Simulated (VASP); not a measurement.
Crystal: CsI.

```
Cs I
1.0
     0.00000    3.90508    3.90508
     3.90508    0.00000    3.90508
     3.90508    3.90508    0.00000
Cs I
1 1
Direct
  0.00000 0.00000 0.00000
  0.50000 0.50000 0.50000
```

Base run:

```yaml
Program: VASP 6.6.1
Functional: PBEsol
Potentials_or_basis: VASP PAW PBE potentials, release 64 (Cs_sv, I)
Cutoff: 500 eV
k_mesh: 4 × 4 × 4
Occupations: gaussian, width 0.1 eV
Spin: no spin polarisation
```

Its results: band gap on the k mesh 3.78 eV; pressure -0.5 GPa.

Task: The run is repeated on the same cell with these changes: functional from PBEsol to RPBE; occupations from gaussian, width 0.1 eV to gaussian, width 0.065 eV. What comes out?

Result: Band gap on the k mesh 4.19 eV; pressure 1.0 GPa.

Caveats: the PAW data sets were made with another functional, which shifts forces and pressure a little; spin-orbit coupling is left out, which moves the levels of the heavy elements.

Wall times with 2 atoms in the input: RPBE single point, 12 s; PBEsol single point, 14 s. They ran on one MPI rank of Intel Xeon Platinum 8488C (Sapphire Rapids). Each time covers all that its run computed. The hosts were shared with other jobs, which can slow a run.
